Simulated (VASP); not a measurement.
# Hg (P6_3/mmc) in VASP: a series of runs, part 2 of 2

VASP 6.6.1.

## Step 4: Single point, LDA (20.41 Å³/atom)

This run uses another cell than the first one, of 20.41 Å³/atom.

The input, INCAR:

```
ALGO = Normal
EDIFF = 1E-7
ENCUT = 520
GGA = CA
ISIF = 2
ISMEAR = -1
LASPH = T
LCHARG = F
LREAL = F
LWAVE = F
NBANDS = 19
NELM = 60
PREC = Accurate
SIGMA = 0.1
```

The input, KPOINTS:

```
k-points
0
Gamma
  13 13 7
```

The input, POSCAR:

```
Hg
1.0
    3.0290102027      0.0000000000      0.0000000000
   -1.5145051014      2.6231997839      0.0000000000
    0.0000000000      0.0000000000      5.1379116357
Hg
2
Direct
    0.3333333333      0.6666666667      0.2500000000
    0.6666666667      0.3333333333      0.7500000000
```

Potentials or basis: VASP PAW LDA potentials, release 64 (Hg).

Run with:

```
cat potpaw_LDA.64/Hg/POTCAR > POTCAR
mpirun -np 1 vasp_std > vasp.out
```

OUTCAR:

```text
EDIFF = 1E-7
   ENCUT = 520
   GGA = CA
   ISIF = 2
   ISMEAR = -1
   LASPH = T
   LREAL = F
   NELM = 60
   PREC = Accurate

 ion  position               nearest neighbor table
   1  0.333  0.667  0.250-   2 3.11   2 3.11   2 3.11   2 3.11   2 3.11   2 3.11
   2  0.667  0.333  0.750-   1 3.11   1 3.11   1 3.11   1 3.11   1 3.11   1 3.11

  LATTYP: Found a hexagonal cell.
 ALAT       =     3.0290102027
 C/A-ratio  =     1.6962345096

  Lattice vectors:

 A1 = (   3.0290102027,   0.0000000000,   0.0000000000)
 A2 = (  -1.5145051014,   2.6231997839,   0.0000000000)
 A3 = (   0.0000000000,   0.0000000000,   5.1379116357)

Analysis of symmetry for initial positions (statically):
=====================================================================
 Subroutine PRICEL returns:
 Original cell was already a primitive cell.

 Routine SETGRP: Setting up the symmetry group for a
 hexagonal supercell.

 Subroutine GETGRP returns: Found 24 space group operations
 (whereof 12 operations were pure point group operations)
 out of a pool of 24 trial point group operations.

The static configuration has the point symmetry D_3d.
 The point group associated with its full space group is D_6h.

Analysis of symmetry for dynamics (positions and initial velocities):
=====================================================================
 Subroutine PRICEL returns:
 Original cell was already a primitive cell.

 Routine SETGRP: Setting up the symmetry group for a
 hexagonal supercell.

 Subroutine GETGRP returns: Found 24 space group operations
 (whereof 12 operations were pure point group operations)
 out of a pool of 24 trial point group operations.

The dynamic configuration has the point symmetry D_3d.
 The point group associated with its full space group is D_6h.

[... 105 lines left out ...]
   ISYM   =      2    0-nonsym 1-usesym 2-fastsym
   POTIM  = 0.5000    time-step for ionic-motion
   TEBEG  =    0.0;   TEEND  =   0.0 temperature during run
   PSTRESS=    0.0 pullay stress
   NELECT =      24.0000    total number of electrons
   NUPDOWN=      -1.0000    fix difference up-down
   EMIN   =  10.00;   EMAX   =-10.00  energy-range for DOS
   EFERMI =   0.00;   METHOD = LEGACY
   ISMEAR =    -1;   SIGMA  =   0.10  broadening in eV -4-tet -1-fermi 0-gaus
   EFERMI_NEDOS =   21; number of points for ismear=-14 and -15
   IALGO  =     38    algorithm
   IMIX   =      4    mixing-type and parameters
     AMIX     =   0.40;   BMIX     =  1.00
     AMIX_MAG =   1.60;   BMIX_MAG =  1.00
  volume/ion in A,a.u.               =      20.41       137.75
  Fermi-wavevector in a.u.,A,eV,Ry     =   1.371426  2.591619 25.589958  1.880809
  Thomas-Fermi vector in A             =   2.497124
   LORBIT       =      0    0 simple, 1 ext, 2 COOP (PROOUT), +10 PAW based schemes
   GGA     = CA    functional components
   LHFCALC =     F    Hartree Fock is set to
   AEXX    =    0.0000 exact exchange contribution
   IVDW    =     0    specifies the selected vdW correction
   LEPSILON=     F    determine dielectric tensor
   LRPA    =     F    only Hartree local field effects (RPA)
 non-spin polarized calculation
  energy-cutoff  :      520.00
  volume of cell :       40.82
 maximum number of plane-waves:      1123
 NGX is ok and might be reduce to    24

 number of electron      24.0000005 magnetization

 Free energy of the ion-electron system (eV)
  ---------------------------------------------------
  ext. energy  EPLUGINS =         0.00000000
  ---------------------------------------------------
  free energy    TOTEN  =        -1.80772471 eV

  energy without entropy =       -1.78162529  energy(sigma->0) =       -1.79467500

 E-fermi :   3.9456     XC(G=0): -11.9833

 val. band max:        3.9438014830   @ k =   0.0000   0.0000   0.1429
 cond. band min:       3.9865001298   @ k =   0.3077   0.2308   0.0000
 fundamental gap:      0.0426986468
 Fermi energy:         3.9456096989

 k-point     1 :       0.0000    0.0000    0.0000
  band No.  band energies     occupation
      1      -6.5759      2.00000
      2      -5.2027      2.00000
      3      -3.8693      2.00000
      4      -3.6577      2.00000
      5      -3.6577      2.00000
      6      -3.4960      2.00000
[... 505 lines left out ...]
      6      -3.4026      2.00000
[... 11 lines left out ...]
     18      17.8660      0.00000
     19      19.5845      0.00000

 [... further k-points ...]
[... 5 lines left out ...]
  --------------------------------------------------------------------------------------
  -------------------------------------------------------------------------------------
  Total        1.6549569      1.6549569      1.5018916     -0.0000000     -0.0000000     -0.0000000
  in kB       64.9499070     64.9499070     58.9427572     -0.0000000     -0.0000000     -0.0000000
  external PRESSURE =      62.9475237 kB  Pullay stress =       0.0000000 kB

 VOLUME and BASIS-vectors are now :
 -----------------------------------------------------------------------------
  energy-cutoff  :      520.00
  volume of cell :       40.82
      direct lattice vectors                 reciprocal lattice vectors
     3.029010203  0.000000000  0.000000000     0.330140849  0.190606908  0.000000000
    -1.514505101  2.623199784  0.000000000     0.000000000  0.381213816  0.000000000
     0.000000000  0.000000000  5.137911636     0.000000000  0.000000000  0.194631607

 POSITION                                       TOTAL-FORCE (eV/Angst)
 -----------------------------------------------------------------------------------
     -0.00000      1.74880      1.28448         0.000000     -0.000000      0.000000
      1.51451      0.87440      3.85343        -0.000000      0.000000      0.000000
 -----------------------------------------------------------------------------------
    total drift:                               -0.000000      0.000000     -0.000000

  FREE ENERGIE OF THE ION-ELECTRON SYSTEM (eV)
  ---------------------------------------------------
  free  energy   TOTEN  =        -1.8077247059 eV

  energy  without entropy=       -1.7816252862  energy(sigma->0) =       -1.79467500
```

OSZICAR:

```text
N       E                     dE             d eps       ncg     rms          rms(c)
DAV:   1     0.188499472844E+03    0.18850E+03   -0.12838E+04  3192   0.126E+03
DAV:   2     0.221183938938E+01   -0.18629E+03   -0.17846E+03  3348   0.332E+02
DAV:   3    -0.194459657601E+01   -0.41564E+01   -0.41386E+01  3621   0.547E+01
DAV:   4    -0.195115401562E+01   -0.65574E-02   -0.65568E-02  3546   0.213E+00
DAV:   5    -0.195116281065E+01   -0.87950E-05   -0.87943E-05  3532   0.768E-02    0.852E+00
DAV:   6    -0.182631124698E+01    0.12485E+00   -0.23346E-01  3491   0.533E+00    0.589E+00
DAV:   7    -0.180985697852E+01    0.16454E-01   -0.54973E-02  3550   0.214E+00    0.134E+00
DAV:   8    -0.180771190444E+01    0.21451E-02   -0.10719E-02  3410   0.123E+00    0.122E-01
DAV:   9    -0.180772095733E+01   -0.90529E-05   -0.40270E-05  3589   0.609E-02    0.267E-02
DAV:  10    -0.180772474506E+01   -0.37877E-05   -0.15615E-06  3500   0.110E-02    0.440E-03
DAV:  11    -0.180772470590E+01    0.39165E-07   -0.69559E-07  3623   0.930E-03
   1 F= -.18077247E+01 E0= -.17946750E+01  d E =-.260994E-01
```

It took 78 s on 1 thread of Oxide Virtual Turin-like, shared host; peak memory 0.15 GiB.

What came out:

| Item | Value |
| --- | --- |
| Free energy | -1.8077 eV |
| Pressure | 6.3 GPa |
| Band gap on the k mesh | zero (bands 12 and 13 overlap by 2.09 eV) |

Stress tensor (GPa, compression positive):
```
6.49 0.00 0.00
0.00 6.49 0.00
0.00 0.00 5.89
```

Caveat: the cell stands under pressure; spin-orbit coupling is left out, which moves the levels of the heavy elements.

## Step 5: Summary

| cell | k mesh | gap on the mesh (eV) | pressure (GPa) |
| --- | --- | --- | --- |
| a = 3.114, b = 3.114, c = 5.283 Å, angles 90.0, 90.0, 120.0°, 2 atoms | 11 × 11 × 6 | none | 0.6 |
| a = 2.984, b = 2.984, c = 5.062 Å, angles 90.0, 90.0, 120.0°, 2 atoms | 13 × 13 × 7 | none | 10.9 |
| a = 3.029, b = 3.029, c = 5.138 Å, angles 90.0, 90.0, 120.0°, 2 atoms | 13 × 13 × 7 | none | 6.3 |

Alike in all rows: task single point; level LDA; potentials or basis VASP PAW LDA potentials, release 64 (Hg); no spin polarisation; cutoff (eV) 520; smearing fermi-dirac 0.1 eV.

Caveats: spin-orbit coupling is left out, which moves the levels of the heavy elements; the cell stands under pressure (at least some runs).

Total energies depend on the potentials used, so only differences within one code and one set of settings carry meaning.

The gap in the log of VASP goes by the Fermi energy; the results here count the filled bands.